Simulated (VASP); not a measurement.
Set up this calculation in VASP 6.6.1, as the native input.

| Quantity | Value |
| --- | --- |
| Task | single point |
| Functional | PBE |
| Dispersion | D3(BJ) |
| Potentials or basis | VASP PAW PBE potentials, release 64 (O, C, H) |
| Cutoff | 520 eV |
| k mesh | 1 × 1 × 1 |
| Occupations | fermi-dirac, width 0.05 eV |
| Spin | no spin polarisation |
| Dipole correction | no |
| Further INCAR settings | LREAL = Auto; ALGO = Normal; EDIFF = 1e-06; NBANDS = 67 |

The structure of H6C3O2 lies in POSCAR:

```
H6C3O2
1.0
    7.9973950000      0.0000000000      0.0000000000
    0.0000000000      7.9973950000      0.0000000000
    0.0000000000      0.0000000000      7.9973950000
O C H
6 9 18
Direct
    0.4576615260      0.7348267780      0.3462002315
    1.0745248922      0.7784909961      0.2171582121
    0.5356244127      0.2956962861      0.5543179998
    0.7968969896      0.1060595356      0.9524226326
    0.5246583419      0.9026939397      0.7942086142
    0.6070976862      0.3661692339      0.0063895806
    0.5574565218      0.7247234881      0.4486836026
    0.9390182678      0.7793287689      0.2594844946
    0.4120591768      0.2294247064      0.5704482522
    1.0575318588      0.1100358304      0.8023362607
    0.8806742696      0.1933504597      0.8156530970
    0.3203042991      0.6774330891      0.8316833169
    0.5019759559      0.7442673521      0.8764478933
    0.4260637370      0.1872484728      0.1554006023
    0.4762050643      0.3710208137      0.1225524061
    0.7055922585      0.1877361316      0.9889470259
    0.8942036751      0.3272815711      0.8415115172
    0.8066251573      0.1774702888      0.7031289564
    1.1294927911      0.1408208548      0.6884616803
    1.1341067935      0.1710431959      0.9096712117
    1.0450152831     -0.0239953135      0.8133523479
    0.6389205485      0.9362923802      0.8222302387
    0.5217824054      0.7646489888      1.0060025796
    0.6208521650      0.6709934923      0.8340340823
    0.3147900035      0.5492413467      0.8701458412
    0.2319755370      0.7644364196      0.8968920505
    0.3027360784      0.6836226046      0.6975646445
    0.6233029630      0.4774179592     -0.0444269665
    0.3680073324      0.4557358990      0.0815265471
    0.5225326497      0.4184487574      0.2367896046
    0.3208419742      0.1729063026      0.2499939043
    0.3743594008      0.1101483671      0.0516168077
    0.5340989160      0.1213770234      0.2039038962
```

One way to write it, as run:

INCAR

```
SYSTEM = H6C3O2
PREC = Accurate
ENCUT = 520
EDIFF = 1E-6
ISMEAR = -1
SIGMA = 0.05
LREAL = Auto
LASPH = .TRUE.
NELM = 120
ALGO = Normal
ISIF = 2
LWAVE = .FALSE.
LCHARG = .FALSE.
GGA = PE
IVDW = 12
NBANDS = 67
GGA_COMPAT = .FALSE.
```

KPOINTS

```
Automatic mesh
0
G
  1 1 1
  0 0 0
```

Potentials or basis: VASP PAW PBE potentials, release 64 (O, C, H).

The run is started by

```bash
$ cat potpaw_PBE.64/O/POTCAR potpaw_PBE.64/C/POTCAR potpaw_PBE.64/H/POTCAR > POTCAR
$ mpirun -np 1 vasp_gam > vasp.out
```

Results of the run:

The pressure is -0.4 GPa. The largest force is 2.628 eV/Å. The band gap on the k mesh is 3.67 eV and the dispersion energy per atom is -0.036 eV.

Caveat: the k points lie up to 0.79 Å⁻¹ apart; the atoms stand as in a frame of molecular dynamics.

It took 2.3 min on 1 thread of Intel Xeon 8259CL, on a shared host, peak memory 0.45 GiB.
